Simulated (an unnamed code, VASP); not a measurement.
# One calculation of Pb, two programs

```
Pb
1.0
     0.00000    2.43755    2.43755
     2.43755    0.00000    2.43755
     2.43755    2.43755    0.00000
Pb
1
Direct
  0.00000 0.00000 0.00000
```

Alike in both runs: task single point; functional LDA; k mesh 11 × 11 × 11; occupations gaussian, width 0.3 eV; no spin polarisation.

|  | VASP | unnamed code |
| --- | --- | --- |
| version | VASP 6.6.1 | unnamed code |
| potentials or method | VASP PAW LDA potentials, release 64 (Pb_d), cutoff 520 eV | plane waves (420 eV) with PAW, scalar-relativistic |
| valence electrons in the cell | 14 | 14 |

The unnamed code gave:

| Property | Result |
| --- | --- |
| pressure (GPa) | 0.0 |

**Question.** Which values does VASP return?

**Answer.** Pressure (GPa): 0.1.

LDA's correlation is that of Perdew and Zunger in VASP and of Perdew and Wang (1992) in the unnamed code.

Spin-orbit coupling is off throughout.

How long it took:

|  | VASP | unnamed code |
| --- | --- | --- |
| wall time | not given | 1.4 s |
| run on | 1 core | 2 threads |
| processor | Intel Xeon Platinum 8375C (Ice Lake) | Arm Neoverse N1 |
| launch command | `mpirun -np 1 vasp_std > vasp.out` | `dft run input.yaml --threads 2 --pin off --max-ram 5120MiB --backend cpu --events-out ev --progress --plain --runs-dir out` |

Each run was timed once on a shared host, so it is rough. A run may also have computed things that aren't shown. The unnamed code was a development build.
